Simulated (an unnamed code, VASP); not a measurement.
## AlRu: VASP beside the unnamed code

```
Al Ru
1.0
    -2.97641    0.00000   -2.97641
     0.00000   -2.97641   -2.97641
    -2.97641   -2.97641    0.00000
Al Ru
2 2
Cartesian
  0.0000 -0.0500 0.0000
  -2.9764 -2.9264 -2.9764
  -1.4882 -1.4882 -1.4882
  -4.4646 -4.4646 -4.4646
```

Change from the starting cell: mode 10 (344.1 1/cm) frozen in, largest displacement +0.050 Å.

Alike in both runs: task single point; functional PBEsol; k mesh 18 × 18 × 18; occupations gaussian, width 0.15 eV; no spin polarisation.

```csv
,VASP,unnamed code
version,VASP 6.6.1,unnamed code
potentials or method,"VASP PAW PBE potentials, release 64 (Al, Ru_pv)","scalar-relativistic, plane waves, PAW"
plane-wave cutoff (eV),520,420
valence electrons in the cell,34,38
```

The unnamed code gave:

```
gap on the k mesh at the Fermi level (eV) : none
pressure (GPa)                            : 0.2
rms of the force components (eV/Å)        : 0.241
```

**Question.** Estimate VASP's values.

**Answer.** gap on the k mesh at the Fermi level (eV): none; pressure (GPa): 0.3; rms of the force components (eV/Å): 0.242.

VASP's potentials were made for PBE, not for PBEsol. Atom by atom the forces differ by 0.001 eV/Å (rms over components). A gap of «none» marks a metal or a gap that the smearing closes. VASP's potentials hold 34 valence electrons a cell and the unnamed code's 38, so a difference there can come from the potentials and not from the codes.

Run times:

|  | VASP | unnamed code |
| --- | --- | --- |
| wall time | not given | 12 s |
| run on | 1 core | 2 threads |
| processor | Intel Xeon 6975P-C (Granite Rapids) | Intel Xeon Platinum 8259CL (Skylake/Cascade Lake) |
| launch command | `mpirun -np 1 vasp_std > vasp.out` | `dft run input.yaml --threads 2 --pin off --max-ram 5120MiB --backend cpu --events-out ev --progress --plain --runs-dir out` |

Each run was timed once on a host shared with other jobs, which can slow it. A time includes anything else that the run computed. The unnamed code was a development build. These times show the scale of the cost.
